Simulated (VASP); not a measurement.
# Ti (R3m) in VASP: single point with PBEsol

Aim: the single point of Ti with PBEsol.

Program: VASP 6.6.1. These are calculated values, not measurements. Logs are shortened: lines on timing, memory, paths and dates and some standing lists are left out, and cuts for length are marked.

### Step 1. The cell of the first run

The structure is trigonal, space group R3m (No. 160). The conventional cell has a = 9.283 Å, b = 9.283 Å, c = 5.685 Å, α = 90.00°, β = 90.00°, γ = 120.00°. Within 3.5 Å of Ti (site symmetry 3m) lie 14 Ti at 2.69 to 3.37 Å. Ti (site symmetry m) has 14 Ti at 2.80 to 3.28 Å within 3.7 Å. Ti (site symmetry m) has 14 Ti at 2.84 to 3.37 Å within 3.7 Å. Ti (site symmetry 3m) has 14 Ti at 2.69 to 3.28 Å within 3.5 Å.

### Step 2. Single point, PBEsol (atom 1 (Ti) moved -0.150 Å along Cartesian [1 1 1])

INCAR

```
PREC = Accurate
ENCUT = 520
EDIFF = 1E-6
ISMEAR = 0
SIGMA = 0.15
LREAL = F
LASPH = T
NELM = 100
ALGO = Fast
ISIF = 2
LWAVE = F
LCHARG = T
GGA = PS
LELF = T
LVHAR = T
NBANDS = 58
```

KPOINTS

```
Automatic mesh
0
Gamma
  10 10 10
```

POSCAR

```
Ti
1.0
    3.2820000000      3.2820000000     -3.2820000000
    3.2820000000     -3.2820000000      3.2820000000
   -3.2820000000     -3.2820000000     -3.2820000000
Ti
8
Direct
    0.0000000000      0.0000000000      0.5263871238
    0.5000000000      0.0000000000      0.5000000000
    0.0000000000      0.5000000000      0.5000000000
    0.5000000000      0.5000000000      0.5000000000
    0.0000000000      0.0000000000      0.0000000000
    0.5000000000      0.0000000000      0.0000000000
    0.0000000000      0.5000000000      0.0000000000
    0.5000000000      0.5000000000      0.0000000000
```

Potentials or basis: VASP PAW PBE potentials, release 64 (Ti_sv).

Run with:

```console
> cat potpaw_PBE.64/Ti_sv/POTCAR > POTCAR
> mpirun -np 1 vasp_std > vasp.out
```

OUTCAR:

```text
PREC = Accurate
   ENCUT = 520
   EDIFF = 1E-6
   ISMEAR = 0
   LREAL = F
   LASPH = T
   NELM = 100
   ISIF = 2
   GGA = PS

 ion  position               nearest neighbor table
   1  0.000  0.000  0.526-   5 2.69   8 2.80   3 2.80   2 2.80   2 2.90   3 2.90   8 2.90
   2  0.500  0.000  0.500-   1 2.80   4 2.84   6 2.84   7 2.84   6 2.84   4 2.84   7 2.84   1 2.90

   3  0.000  0.500  0.500-   1 2.80   4 2.84   6 2.84   7 2.84   7 2.84   4 2.84   6 2.84   1 2.90

   4  0.500  0.500  0.500-   2 2.84   3 2.84   5 2.84   8 2.84   8 2.84   2 2.84   3 2.84   5 2.84

   5  0.000  0.000  0.000-   1 2.69   4 2.84   6 2.84   7 2.84   7 2.84   6 2.84   4 2.84
   6  0.500  0.000  0.000-   2 2.84   3 2.84   5 2.84   8 2.84   2 2.84   8 2.84   5 2.84   3 2.84

   7  0.000  0.500  0.000-   2 2.84   3 2.84   5 2.84   8 2.84   3 2.84   5 2.84   8 2.84   2 2.84

   8  0.500  0.500  0.000-   1 2.80   6 2.84   7 2.84   4 2.84   6 2.84   7 2.84   4 2.84   1 2.90

  LATTYP: Found a body centered cubic cell.
 ALAT       =     6.5640000000

  Lattice vectors:

 A1 = (   3.2820000000,   3.2820000000,  -3.2820000000)
 A2 = (   3.2820000000,  -3.2820000000,   3.2820000000)
 A3 = (  -3.2820000000,  -3.2820000000,  -3.2820000000)

Analysis of symmetry for initial positions (statically):
=====================================================================
 Subroutine PRICEL returns:
 Original cell was already a primitive cell.

 Routine SETGRP: Setting up the symmetry group for a
 body centered cubic supercell.

 Subroutine GETGRP returns: Found  6 space group operations
 (whereof  6 operations were pure point group operations)
 out of a pool of 48 trial point group operations.

The static configuration has the point symmetry C_3v.

Analysis of symmetry for dynamics (positions and initial velocities):
=====================================================================
 Subroutine PRICEL returns:
 Original cell was already a primitive cell.

 Routine SETGRP: Setting up the symmetry group for a
 body centered cubic supercell.

 Subroutine GETGRP returns: Found  6 space group operations
 (whereof  6 operations were pure point group operations)
 out of a pool of 48 trial point group operations.

The dynamic configuration has the point symmetry C_3v.

 Subroutine INISYM returns: Found  6 space group operations
 (whereof  6 operations are pure point group operations),
 and found     1 'primitive' translations

----------------------------------------------------------------------------------------

                                     Primitive cell

  volume of cell :     141.4086

  direct lattice vectors                    reciprocal lattice vectors
     3.282000000  3.282000000 -3.282000000     0.152346130  0.000000000 -0.152346130
     3.282000000 -3.282000000  3.282000000     0.152346130 -0.152346130  0.000000000
    -3.282000000 -3.282000000 -3.282000000     0.000000000 -0.152346130 -0.152346130

  length of vectors
     5.684590750  5.684590750  5.684590750     0.215449964  0.215449964  0.215449964

  position of ions in fractional coordinates (direct lattice)
     0.000000000  0.000000000  0.526387124
     0.500000000  0.000000000  0.500000000
     0.000000000  0.500000000  0.500000000
     0.500000000  0.500000000  0.500000000
     0.000000000  0.000000000  0.000000000
     0.500000000  0.000000000  0.000000000
     0.000000000  0.500000000  0.000000000
     0.500000000  0.500000000  0.000000000

  ion indices of the primitive-cell ions
   primitive index   ion index
                 1           1
                 2           2
                 3           3
                 4           4
                 5           5
                 6           6
                 7           7
                 8           8

----------------------------------------------------------------------------------------

 KPOINTS: Automatic mesh

Automatic generation of k-mesh.
 Grid dimensions read from file:
 generate k-points for:   10   10   10

 Generating k-lattice:

  Cartesian coordinates                     Fractional coordinates (reciprocal lattice)
     0.015234613  0.000000000 -0.015234613     0.100000000  0.000000000  0.000000000
     0.015234613 -0.015234613  0.000000000     0.000000000  0.100000000  0.000000000
     0.000000000 -0.015234613 -0.015234613     0.000000000  0.000000000  0.100000000

  Length of vectors
     0.021544996  0.021544996  0.021544996

  Shift w.r.t. Gamma in fractional coordinates (k-lattice)
     0.000000000  0.000000000  0.000000000

 Subroutine IBZKPT returns following result:
 ===========================================

 Found    116 irreducible k-points:

 Following reciprocal coordinates:
            Coordinates               Weight
  0.000000  0.000000  0.000000      1.000000
  0.100000  0.000000  0.000000      6.000000
  0.000000  0.000000  0.100000      6.000000
  0.200000  0.000000  0.000000      6.000000
  0.000000  0.000000  0.200000      6.000000
  0.300000  0.000000  0.000000      6.000000
[... 16 lines left out ...]
  0.400000  0.100000 -0.000000     12.000000
 -0.000000  0.400000  0.100000     12.000000
 [... further k-points ...]
   k-points           NKPTS =    116   k-points in BZ     NKDIM =    116   number of bands    NBANDS=     58
   number of dos      NEDOS =    301   number of ions     NIONS =      8
   total plane-waves  NPLWV =  74088
   dimension x,y,z NGX =    42 NGY =   42 NGZ =   42
   dimension x,y,z NGXF=    84 NGYF=   84 NGZF=   84
   ions per type =               8
   NGX,Y,Z   is equivalent  to a cutoff of  12.28, 12.28, 12.28 a.u.
   NGXF,Y,Z  is equivalent  to a cutoff of  24.57, 24.57, 24.57 a.u.
 SYSTEM =  unknown system
   PREC   = accura    normal or accurate (medium, high low for compatibility)
   ISTART =      0    job   : 0-new  1-cont  2-samecut
   ICHARG =      2    charge: 1-file 2-atom 10-const
   ISPIN  =      1    spin polarized calculation?
   LNONCOLLINEAR =      F non collinear calculations
   LSORBIT =      F    spin-orbit coupling
   LASPH  =      T    aspherical Exc in radial PAW
   ENCUT  =  520.0 eV  38.22 Ry    6.18 a.u.  10.57 10.57 10.57*2*pi/ulx,y,z
   NELM   =    100;   NELMIN=  2; NELMDL= -5     # of ELM steps
   EDIFF  = 0.1E-05   stopping-criterion for ELM
   LREAL  =      F    real-space projection
   EDIFFG = 0.1E-04   stopping-criterion for IOM
   NSW    =      0    number of steps for IOM
   IBRION =     -1    ionic relax: 0-MD 1-quasi-New 2-CG
   NFREE  =      0    steps in history (QN), initial steepest desc. (CG)
   ISIF   =      2    stress and relaxation
   ISYM   =      2    0-nonsym 1-usesym 2-fastsym
   POTIM  = 0.5000    time-step for ionic-motion
   TEBEG  =    0.0;   TEEND  =   0.0 temperature during run
   PSTRESS=    0.0 pullay stress
   NELECT =      96.0000    total number of electrons
   NUPDOWN=      -1.0000    fix difference up-down
   EMIN   =  10.00;   EMAX   =-10.00  energy-range for DOS
   EFERMI =   0.00;   METHOD = LEGACY
   ISMEAR =     0;   SIGMA  =   0.15  broadening in eV -4-tet -1-fermi 0-gaus
   EFERMI_NEDOS =   21; number of points for ismear=-14 and -15
   IALGO  =     68    algorithm
   IMIX   =      4    mixing-type and parameters
     AMIX     =   0.40;   BMIX     =  1.00
     AMIX_MAG =   1.60;   BMIX_MAG =  1.00
  volume/ion in A,a.u.               =      17.68       119.28
  Fermi-wavevector in a.u.,A,eV,Ry     =   1.438821  2.718977 28.166848  2.070205
  Thomas-Fermi vector in A             =   2.557745
   LORBIT       =      0    0 simple, 1 ext, 2 COOP (PROOUT), +10 PAW based schemes
   GGA     = PS    functional components
   LHFCALC =     F    Hartree Fock is set to
   AEXX    =    0.0000 exact exchange contribution
   IVDW    =     0    specifies the selected vdW correction
   LEPSILON=     F    determine dielectric tensor
   LRPA    =     F    only Hartree local field effects (RPA)
 non-spin polarized calculation
 RMM-DIIS sequential band-by-band and
 Gauss-broadening in eV      SIGMA  =   0.15
  energy-cutoff  :      520.00
  volume of cell :      141.41
 maximum number of plane-waves:      3833
   NGX = 21   NGY = 21   NGZ = 21

 number of electron      95.9999943 magnetization

 Free energy of the ion-electron system (eV)
  ---------------------------------------------------
  ext. energy  EPLUGINS =         0.00000000
  ---------------------------------------------------
  free energy    TOTEN  =       -65.75498522 eV

  energy without entropy =      -65.54421803  energy(sigma->0) =      -65.64960163

 E-fermi :   7.7750     XC(G=0): -11.5465

 val. band max:        7.7731149365   @ k =   0.5000   0.0000   0.0000
 cond. band min:       7.7778475359   @ k =   0.1000   0.4000   0.5000
 fundamental gap:      0.0047325994
 Fermi energy:         7.7750239591

 k-point     1 :       0.0000    0.0000    0.0000
  band No.  band energies     occupation
      1     -48.5579      2.00000
      2     -48.4383      2.00000
      3     -48.4383      2.00000
      4     -48.4340      2.00000
      5     -48.4340      2.00000
      6     -48.4248      2.00000
[... 50 lines left out ...]
     57      10.4471      0.00000
     58      10.4643      0.00000

 k-point     2 :       0.1000    0.0000    0.0000
  band No.  band energies     occupation
      1     -48.5548      2.00000
      2     -48.4394      2.00000
      3     -48.4385      2.00000
      4     -48.4341      2.00000
      5     -48.4338      2.00000
      6     -48.4255      2.00000
[... 50 lines left out ...]
     57      10.3727      0.00000
     58      10.4617      0.00000

 k-point     3 :       0.0000    0.0000    0.1000
  band No.  band energies     occupation
      1     -48.5549      2.00000
      2     -48.4394      2.00000
      3     -48.4383      2.00000
      4     -48.4340      2.00000
      5     -48.4339      2.00000
      6     -48.4257      2.00000
[... 1216 lines left out ...]
      3     -48.4454      2.00000
      4     -48.4390      2.00000
      5     -48.4235      2.00000
      6     -48.4207      2.00000
[... 50 lines left out ...]
     57       9.6766      0.00000
     58       9.8877      0.00000

 k-point    24 :      -0.0000    0.4000    0.1000
  band No.  band energies     occupation
      1     -48.5045      2.00000
      2     -48.4844      2.00000
      3     -48.4456      2.00000
      4     -48.4385      2.00000
      5     -48.4234      2.00000
      6     -48.4210      2.00000
[... 50 lines left out ...]
     57       9.6953      0.00000
     58      10.0801      0.00000

 [... further k-points ...]

------------------------ aborting loop because EDIFF is reached ----------------------------------------

  FORCE on cell =-STRESS in cart. coord.  units (eV):
  Direction    XX          YY          ZZ          XY          YZ          ZX
  --------------------------------------------------------------------------------------
  -------------------------------------------------------------------------------------
  Total       -6.1163135     -6.1163135     -6.1163135      0.1389430      0.1389430      0.1389430
  in kB      -69.2986222    -69.2986222    -69.2986222      1.5742424      1.5742424      1.5742424
  external PRESSURE =     -69.2986222 kB  Pullay stress =       0.0000000 kB

 VOLUME and BASIS-vectors are now :
 -----------------------------------------------------------------------------
  energy-cutoff  :      520.00
  volume of cell :      141.41
      direct lattice vectors                 reciprocal lattice vectors
     3.282000000  3.282000000 -3.282000000     0.152346130  0.000000000 -0.152346130
     3.282000000 -3.282000000  3.282000000     0.152346130 -0.152346130  0.000000000
    -3.282000000 -3.282000000 -3.282000000     0.000000000 -0.152346130 -0.152346130

 POSITION                                       TOTAL-FORCE (eV/Angst)
 -----------------------------------------------------------------------------------
     -1.72760     -1.72760     -1.72760         0.175564      0.175564      0.175564
      0.00000      0.00000     -3.28200        -0.083371     -0.083371      0.078484
      0.00000     -3.28200      0.00000        -0.083371      0.078484     -0.083371
      1.64100     -1.64100     -1.64100         0.194155     -0.020042     -0.020042
      0.00000      0.00000      0.00000        -0.241378     -0.241378     -0.241378
      1.64100      1.64100     -1.64100        -0.020042     -0.020042      0.194155
      1.64100     -1.64100      1.64100        -0.020042      0.194155     -0.020042
      3.28200      0.00000      0.00000         0.078484     -0.083371     -0.083371
 -----------------------------------------------------------------------------------
    total drift:                               -0.000347     -0.000347     -0.000347

  FREE ENERGIE OF THE ION-ELECTRON SYSTEM (eV)
  ---------------------------------------------------
  free  energy   TOTEN  =       -65.7549852237 eV

  energy  without entropy=      -65.5442180314  energy(sigma->0) =      -65.64960163
```

Wall time 46 min (1 thread of Intel Xeon 6975P-C (Granite Rapids), shared host); peak memory 0.7 GiB.

Results:

- Free energy: -65.7550 eV
- Pressure: -6.9 GPa
- Largest force: 0.418 eV/Å
- Band gap on the k mesh: zero (bands 48 and 49 overlap by 1.11 eV)

Forces in eV/Å, atoms in the order of the input:
```
Ti   0.176  0.176  0.176
Ti  -0.083 -0.083  0.078
Ti  -0.083  0.078 -0.083
Ti   0.194 -0.020 -0.020
Ti  -0.241 -0.241 -0.241
Ti  -0.020 -0.020  0.194
Ti  -0.020  0.194 -0.020
Ti   0.078 -0.083 -0.083
```

Caveat: the cell differs from its parent crystal (atom 1 (Ti) moved -0.150 Å along Cartesian [1 1 1]); the cell stands under tension; the PAW data sets were made with another functional, which shifts forces and pressure a little.
